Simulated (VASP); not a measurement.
# ZrN in VASP: further runs

The runs below take ZrN through single point, relaxation of the atoms, with PBE.

Program: VASP 6.6.1. These are calculated values, not measurements. Logs are shortened: lines on timing, memory, paths and dates and some standing lists are left out, and cuts for length are marked.

### Step 1. The cell of the first run

The cell holds a slab with vacuum, 8 atoms: a = 3.249 Å, b = 3.249 Å, c = 20.892 Å, α = 90.00°, β = 90.00°, γ = 90.00°.

### Step 2. Single point, PBE

INCAR reads:

```
SYSTEM = ZrN
PREC = Accurate ; ENCUT = 520
EDIFF = 1E-6 ; ISMEAR = 1
SIGMA = 0.1 ; LREAL = .False.
LASPH = .True. ; NELM = 100
ALGO = Normal ; ISIF = 2
LWAVE = .False. ; LCHARG = .False.
LDIPOL = .True. ; IDIPOL = 3
DIPOL = 0.5 0.5 0.500 ; GGA = PE
NBANDS = 44
```

KPOINTS reads:

```
Automatic mesh
0
Gamma
  12 12 1
  0 0 0
```

POSCAR reads:

```
ZrN
1.0
    3.2491375214      0.0000000000      0.0000000000
    0.0000000000      3.2491375214      0.0000000000
    0.0000000000      0.0000000000     20.8924615706
Zr N
4 4
Direct
    0.0000000000      0.0000000000      0.3402992809
    0.5000000000      0.5000000000      0.4458147174
    0.0000000000      0.0000000000      0.5541852272
    0.5000000000      0.5000000000      0.6597007350
    0.5000000000      0.5000000000      0.3328486801
    0.0000000000      0.0000000000      0.4437737824
    0.5000000000      0.5000000000      0.5562262955
    0.0000000000      0.0000000000      0.6671512815
```

Potentials or basis: VASP PAW PBE potentials, release 64 (Zr_sv, N).

The run is started by

```
> cat potpaw_PBE.64/Zr_sv/POTCAR potpaw_PBE.64/N/POTCAR > POTCAR
> mpirun -np 1 vasp_std > vasp.out
```

OUTCAR:

```text
SYSTEM = ZrN
   PREC = Accurate
   ENCUT = 520
   EDIFF = 1E-6
   ISMEAR = 1
   LREAL = .False.
   LASPH = .True.
   NELM = 100
   ISIF = 2
   GGA = PE

 ion  position               nearest neighbor table
   1  0.000  0.000  0.340-   6 2.16   5 2.30   5 2.30   5 2.30   5 2.30   2 3.18   2 3.18   2 3.18
                             2 3.18
   2  0.500  0.500  0.446-   6 2.30   6 2.30   6 2.30   6 2.30   7 2.31   5 2.36   1 3.18   1 3.18
                             1 3.18   1 3.18   3 3.23   3 3.23   3 3.23   3 3.23
   3  0.000  0.000  0.554-   7 2.30   7 2.30   7 2.30   7 2.30   6 2.31   8 2.36   4 3.18   4 3.18
                             4 3.18   4 3.18   2 3.23   2 3.23   2 3.23   2 3.23
   4  0.500  0.500  0.660-   7 2.16   8 2.30   8 2.30   8 2.30   8 2.30   3 3.18   3 3.18   3 3.18
                             3 3.18
   5  0.500  0.500  0.333-   1 2.30   1 2.30   1 2.30   1 2.30   2 2.36
   6  0.000  0.000  0.444-   1 2.16   2 2.30   2 2.30   2 2.30   2 2.30   3 2.31
   7  0.500  0.500  0.556-   4 2.16   3 2.30   3 2.30   3 2.30   3 2.30   2 2.31
   8  0.000  0.000  0.667-   4 2.30   4 2.30   4 2.30   4 2.30   3 2.36

  LATTYP: Found a simple tetragonal cell.
 ALAT       =     3.2491375214
 C/A-ratio  =     6.4301561362

  Lattice vectors:

 A1 = (   3.2491375214,   0.0000000000,   0.0000000000)
 A2 = (   0.0000000000,   3.2491375214,   0.0000000000)
 A3 = (   0.0000000000,   0.0000000000,  20.8924615706)

Analysis of symmetry for initial positions (statically):
=====================================================================
 Subroutine PRICEL returns:
 Original cell was already a primitive cell.

 Routine SETGRP: Setting up the symmetry group for a
 simple tetragonal supercell.

 Subroutine GETGRP returns: Found 16 space group operations
 (whereof  8 operations were pure point group operations)
 out of a pool of 16 trial point group operations.

The static configuration has the point symmetry C_4v.
 The point group associated with its full space group is D_4h.

Analysis of symmetry for dynamics (positions and initial velocities):
=====================================================================
 Subroutine PRICEL returns:
 Original cell was already a primitive cell.

 Routine SETGRP: Setting up the symmetry group for a
 simple tetragonal supercell.

 Subroutine GETGRP returns: Found 16 space group operations
 (whereof  8 operations were pure point group operations)
 out of a pool of 16 trial point group operations.

[... 126 lines left out ...]
   EMIN   =  10.00;   EMAX   =-10.00  energy-range for DOS
   EFERMI =   0.00;   METHOD = LEGACY
   ISMEAR =     1;   SIGMA  =   0.10  broadening in eV -4-tet -1-fermi 0-gaus
   EFERMI_NEDOS =   21; number of points for ismear=-14 and -15
   IALGO  =     38    algorithm
   IMIX   =      4    mixing-type and parameters
     AMIX     =   0.40;   BMIX     =  1.00
     AMIX_MAG =   1.60;   BMIX_MAG =  1.00
  volume/ion in A,a.u.               =      27.57       186.05
  Fermi-wavevector in a.u.,A,eV,Ry     =   1.105951  2.089944 16.641660  1.223128
  Thomas-Fermi vector in A             =   2.242445
   LORBIT       =      0    0 simple, 1 ext, 2 COOP (PROOUT), +10 PAW based schemes
   GGA     = PE    functional components
   LHFCALC =     F    Hartree Fock is set to
   AEXX    =    0.0000 exact exchange contribution
   IVDW    =     0    specifies the selected vdW correction
   LEPSILON=     F    determine dielectric tensor
   LRPA    =     F    only Hartree local field effects (RPA)
 non-spin polarized calculation
 Methfessel and Paxton  Order N= 1 SIGMA  =   0.10
  energy-cutoff  :      520.00
  volume of cell :      220.56
 maximum number of plane-waves:      5988
   NGX = 13   NGY = 13   NGZ = 77

 dipolmoment           0.000000      0.000000     -0.000000 electrons x Angstroem

 number of electron      67.9999998 magnetization

 dipolmoment           0.000000      0.000000      0.000016 electrons x Angstroem

 Free energy of the ion-electron system (eV)
  ---------------------------------------------------
  ext. energy  EPLUGINS =         0.00000000
  ---------------------------------------------------
  free energy    TOTEN  =       -79.59772931 eV

  energy without entropy =      -79.59453860  energy(sigma->0) =      -79.59666574

 E-fermi :   4.0238     XC(G=0):  -6.3050

 val. band max:        4.0124877813   @ k =   0.0833   0.0833   0.0000
 cond. band min:       4.0468531691   @ k =   0.4167   0.0833   0.0000
 fundamental gap:      0.0343653877
 Fermi energy:         4.0238097183

 k-point     1 :       0.0000    0.0000    0.0000
  band No.  band energies     occupation
      1     -45.6859      2.00000
      2     -45.6805      2.00000
      3     -45.4748      2.00000
      4     -45.3816      2.00000
      5     -24.1527      2.00000
      6     -24.0893      2.00000
[... 1117 lines left out ...]
     43       7.7671      0.00000
     44       7.9916      0.00000

 [... further k-points ...]

------------------------ aborting loop because EDIFF is reached ----------------------------------------

 vacuum level on the upper side and lower side of the slab       (xc-potential included)        -0.158        -0.158

  FORCE on cell =-STRESS in cart. coord.  units (eV):
  Direction    XX          YY          ZZ          XY          YZ          ZX
  --------------------------------------------------------------------------------------
  -------------------------------------------------------------------------------------
  Total       -4.5968751     -4.5968751      0.0497123      0.0000000      0.0000000      0.0000000
  in kB      -33.3923885    -33.3923885      0.3611177      0.0000000      0.0000000      0.0000000
  external PRESSURE =     -22.1412198 kB  Pullay stress =       0.0000000 kB

 VOLUME and BASIS-vectors are now :
 -----------------------------------------------------------------------------
  energy-cutoff  :      520.00
  volume of cell :      220.56
      direct lattice vectors                 reciprocal lattice vectors
     3.249137521  0.000000000  0.000000000     0.307773984  0.000000000  0.000000000
     0.000000000  3.249137521  0.000000000     0.000000000  0.307773984  0.000000000
     0.000000000  0.000000000 20.892461571     0.000000000  0.000000000  0.047864154

 POSITION                                       TOTAL-FORCE (eV/Angst)
 -----------------------------------------------------------------------------------
      0.00000      0.00000      7.10969         0.000000      0.000000     -0.018123
      1.62457      1.62457      9.31417        -0.000000     -0.000000      0.004713
      0.00000      0.00000     11.57829         0.000000     -0.000000     -0.004713
      1.62457      1.62457     13.78277        -0.000000     -0.000000      0.018123
      1.62457      1.62457      6.95403        -0.000000      0.000000     -0.005631
      0.00000      0.00000      9.27153        -0.000000     -0.000000      0.005683
      1.62457      1.62457     11.62094         0.000000     -0.000000     -0.005683
      0.00000      0.00000     13.93843        -0.000000     -0.000000      0.005631
 -----------------------------------------------------------------------------------
    total drift:                                0.000000     -0.000000      0.004435

  FREE ENERGIE OF THE ION-ELECTRON SYSTEM (eV)
  ---------------------------------------------------
  free  energy   TOTEN  =       -79.5977293100 eV

  energy  without entropy=      -79.5945385998  energy(sigma->0) =      -79.59666574

 vacuum level on the upper side and lower side of the slab         6.053         6.053
```

OSZICAR:

```text
N       E                     dE             d eps       ncg     rms          rms(c)
DAV:   1     0.725561404258E+03    0.72556E+03   -0.35707E+04  2712   0.143E+03
DAV:   2    -0.223044239218E+02   -0.74787E+03   -0.72883E+03  3060   0.427E+02
DAV:   3    -0.889011810651E+02   -0.66597E+02   -0.65954E+02  3600   0.110E+02
[... 15 lines left out ...]
DAV:  19    -0.795975972750E+02   -0.22952E-03   -0.54585E-05  2540   0.137E-02    0.293E-03
DAV:  20    -0.795977067871E+02   -0.10951E-03   -0.29745E-05  2452   0.598E-03    0.145E-03
DAV:  21    -0.795977252725E+02   -0.18485E-04   -0.27273E-06  2264   0.285E-03    0.519E-04
DAV:  22    -0.795977287682E+02   -0.34957E-05   -0.32263E-07  2012   0.133E-03    0.454E-04
DAV:  23    -0.795977293100E+02   -0.54176E-06   -0.67433E-08  2004   0.690E-04
   1 F= -.79597729E+02 E0= -.79596666E+02  d E =-.319071E-02
```

stdout:

```text
POSCAR found type information on POSCAR ZrN
 POSCAR found :  2 types and       8 ions
 scaLAPACK will be used
 LDA part: xc-table for (Slater+PW92), standard interpolation
 POSCAR, INCAR and KPOINTS ok, starting setup
 FFT: planning ... GRIDC
 FFT: planning ... GRID_SOFT
 FFT: planning ... GRID
 WAVECAR not read
 entering main loop
```

Wall time 4.1 min (1 thread of AMD EPYC 9R45 (Zen 5), shared host); peak memory 0.38 GiB.

What came out:

```yaml
Free_energy: -79.5977 eV
Largest_force: 0.018 eV/Å
Band_gap_on_the_k_mesh: zero (bands 34 and 35 overlap by 2.64 eV)
```

Forces on the atoms (eV/Å):
```
Zr   0.000  0.000 -0.018
Zr   0.000  0.000  0.005
Zr   0.000  0.000 -0.005
Zr   0.000  0.000  0.018
N    0.000  0.000 -0.006
N    0.000  0.000  0.006
N    0.000  0.000 -0.006
N    0.000  0.000  0.006
```

### Step 3. Relaxation of the atoms, PBE

INCAR reads:

```
SYSTEM = ZrN
PREC = Accurate
ENCUT = 520
EDIFF = 1E-6
ISMEAR = 1
SIGMA = 0.1
LREAL = .FALSE.
LASPH = .TRUE.
NELM = 100
ALGO = Normal
ISIF = 2
LWAVE = .FALSE.
LCHARG = .FALSE.
LDIPOL = .TRUE.
IDIPOL = 3
DIPOL = 0.5 0.5 0.500
GGA = PE
IBRION = 2
NSW = 80
EDIFFG = -0.01
```

KPOINTS reads:

```
regular mesh
0
G
  12 12 1
  0 0 0
```

POSCAR reads:

```
ZrN
1.0
    3.2491375214      0.0000000000      0.0000000000
    0.0000000000      3.2491375214      0.0000000000
    0.0000000000      0.0000000000     20.8924615706
Zr N
4 4
Direct
    0.0000000000      0.0000000000      0.3350490787
    0.5000000000      0.5000000000      0.4450163596
    0.0000000000      0.0000000000      0.5549836404
    0.5000000000      0.5000000000      0.6649509213
    0.5000000000      0.5000000000      0.3350490787
    0.0000000000      0.0000000000      0.4450163596
    0.5000000000      0.5000000000      0.5549836404
    0.0000000000      0.0000000000      0.6649509213
```

Potentials or basis: VASP PAW PBE potentials, release 64 (Zr_sv, N).

The run is started by

```
> cat potpaw_PBE.64/Zr_sv/POTCAR potpaw_PBE.64/N/POTCAR > POTCAR
> mpirun -np 1 vasp_std > vasp.out
```

OUTCAR:

```text
SYSTEM = ZrN
   PREC = Accurate
   ENCUT = 520
   EDIFF = 1E-6
   ISMEAR = 1
   LREAL = .FALSE.
   LASPH = .TRUE.
   NELM = 100
   ISIF = 2
   GGA = PE
   IBRION = 2
   NSW = 80
   EDIFFG = -0.01

 ion  position               nearest neighbor table
   1  0.000  0.000  0.335-   5 2.30   5 2.30   5 2.30   5 2.30   6 2.30   2 3.25   2 3.25   2 3.25
                             2 3.25
   2  0.500  0.500  0.445-   6 2.30   6 2.30   6 2.30   6 2.30   7 2.30   5 2.30   3 3.25   3 3.25
                             3 3.25   3 3.25   1 3.25   1 3.25   1 3.25   1 3.25
   3  0.000  0.000  0.555-   7 2.30   7 2.30   7 2.30   7 2.30   6 2.30   8 2.30   2 3.25   2 3.25
                             2 3.25   2 3.25   4 3.25   4 3.25   4 3.25   4 3.25
   4  0.500  0.500  0.665-   8 2.30   8 2.30   8 2.30   8 2.30   7 2.30   3 3.25   3 3.25   3 3.25
                             3 3.25
[... 433 lines left out ...]

 val. band max:        4.0118486361   @ k =   0.0000   0.0000   0.0000
 cond. band min:       4.0517864827   @ k =   0.4167   0.0833   0.0000
 fundamental gap:      0.0399378466
 Fermi energy:         4.0244812334

 k-point     1 :       0.0000    0.0000    0.0000
  band No.  band energies     occupation
      1     -45.6861      2.00000
      2     -45.6808      2.00000
      3     -45.4756      2.00000
      4     -45.3832      2.00000
      5     -24.1513      2.00000
      6     -24.0876      2.00000
[... 1021 lines left out ...]
     39       6.7498      0.00000
     40       6.9265      0.00000

 [... further k-points ...]

------------------------ aborting loop because EDIFF is reached ----------------------------------------

 vacuum level on the upper side and lower side of the slab       (xc-potential included)        -0.011        -0.011

  FORCE on cell =-STRESS in cart. coord.  units (eV):
  Direction    XX          YY          ZZ          XY          YZ          ZX
  --------------------------------------------------------------------------------------
  -------------------------------------------------------------------------------------
  Total       -4.6559955     -4.6559955     -0.1271682      0.0000000     -0.0000000      0.0000000
  in kB      -33.8218480    -33.8218480     -0.9237686      0.0000000     -0.0000000      0.0000000
  external PRESSURE =     -22.8558215 kB  Pullay stress =       0.0000000 kB
[... 23 lines left out ...]
  FREE ENERGIE OF THE ION-ELECTRON SYSTEM (eV)
  ---------------------------------------------------
  free  energy   TOTEN  =       -79.5977543423 eV

  energy  without entropy=      -79.5948765346  energy(sigma->0) =      -79.59679507

 reached required accuracy - stopping structural energy minimisation

 vacuum level on the upper side and lower side of the slab         6.185         6.185
```

OSZICAR:

```text
N       E                     dE             d eps       ncg     rms          rms(c)
DAV:   1     0.757503567658E+03    0.75750E+03   -0.36077E+04  2440   0.157E+03
DAV:   2    -0.164268335189E+02   -0.77393E+03   -0.76083E+03  2752   0.463E+02
[... 107 lines left out ...]
       N       E                     dE             d eps       ncg     rms          rms(c)
DAV:   1    -0.795977114618E+02   -0.12580E-04   -0.30293E-02  2240   0.105E+00    0.344E-02
DAV:   2    -0.795977567460E+02   -0.45284E-04   -0.50970E-04  2696   0.128E-01    0.225E-02
DAV:   3    -0.795977541856E+02    0.25605E-05   -0.24315E-05  2888   0.243E-02    0.125E-02
DAV:   4    -0.795977544907E+02   -0.30513E-06   -0.11439E-05  2384   0.195E-02    0.438E-03
DAV:   5    -0.795977543423E+02    0.14837E-06   -0.35064E-06  2008   0.111E-02
  12 F= -.79597754E+02 E0= -.79596795E+02  d E =-.557391E-04
```

Run time: 16 min. Hardware: 1 thread of AMD EPYC 9R45 (Zen 5), shared host; peak memory 0.38 GiB.

What came out:

| Property | Result |
| --- | --- |
| Free energy | -79.5978 eV |
| Energy gained by relaxing | 31.1 meV/atom |
| Ionic steps | 12 |
| Largest force after relaxing | 0.007 eV/Å |
| Band gap on the k mesh | zero (bands 34 and 35 overlap by 2.64 eV) |

Forces on the atoms (eV/Å):
```
Zr   0.000  0.000  0.004
Zr   0.000  0.000  0.007
Zr   0.000  0.000 -0.007
Zr   0.000  0.000 -0.004
N    0.000  0.000  0.002
N    0.000  0.000 -0.007
N    0.000  0.000  0.007
N    0.000  0.000 -0.002
```

Step by step:
```
step  energy change (eV)  largest force (eV/Å)  pressure (GPa)
   1              0.0000                1.5431           -3.50
   2             -0.2295                0.4062           -2.72
   3             -0.2386                0.2267           -2.46
   4             -0.2386                0.2188           -2.49
   5             -0.2460                0.1003           -2.50
   6             -0.2474                0.0510           -2.50
   7             -0.2479                0.0402           -2.43
   8             -0.2482                0.0378           -2.36
   9             -0.2482                0.0370           -2.33
  10             -0.2484                0.0240           -2.31
  11             -0.2484                0.0180           -2.31
  12             -0.2485                0.0070           -2.29
```

Final structure:
```
Zr N
1.0
     3.24914    0.00000    0.00000
     0.00000    3.24914    0.00000
     0.00000    0.00000   20.89246
Zr N
4 4
Direct
  0.00000 0.00000 0.34018
  0.50000 0.50000 0.44574
  0.00000 0.00000 0.55426
  0.50000 0.50000 0.65982
  0.50000 0.50000 0.33271
  0.00000 0.00000 0.44380
  0.50000 0.50000 0.55620
  0.00000 0.00000 0.66729
```

Levels at points of the mesh, in eV from the Fermi level:
```tsv
k point	band 31	band 32	band 33	band 34	band 35	band 36	band 37	band 38
(0.00, 0.00, 0.00)	-2.45	-2.45	-2.37	-2.37	-1.46	-0.60	-0.01	-0.01
(0.50, 0.00, 0.00)	-4.39	-4.39	1.05	1.05	1.99	1.99	2.33	2.33
(0.50, 0.50, 0.00)	-2.98	-2.98	-2.70	-2.70	-0.41	-0.41	1.91	1.91
```
